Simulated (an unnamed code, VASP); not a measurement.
# Ir: VASP beside the unnamed code

```
Ir
1.0
     0.00000    2.66349    2.66349
     2.66349    0.00000    2.66349
     2.66349    2.66349    0.00000
Ir
2
Cartesian
  0.6659 0.6659 0.6659
  4.6611 4.6611 4.6611
```

Alike in both runs: task single point; functional LDA; k mesh 11 × 11 × 11; occupations fermi-dirac, width 0.1 eV; no spin polarisation.

|  | VASP | unnamed code |
| --- | --- | --- |
| version | VASP 6.6.1 | unnamed code |
| potentials or method | VASP PAW LDA potentials, release 64 (Ir), cutoff 520 eV | plane waves (420 eV) with PAW, scalar-relativistic |
| valence electrons in the cell | 18 | 34 |

VASP gave:

```
pressure (GPa) : 21.6
```

Q: Which values does the unnamed code return?

A: Pressure (GPa): 22.0.

LDA's correlation is that of Perdew and Zunger in VASP and of Perdew and Wang (1992) in the unnamed code. VASP's potentials hold 18 valence electrons a cell and the unnamed code's 34, so a difference there can come from the potentials and not from the codes.

Spin-orbit coupling is off throughout.
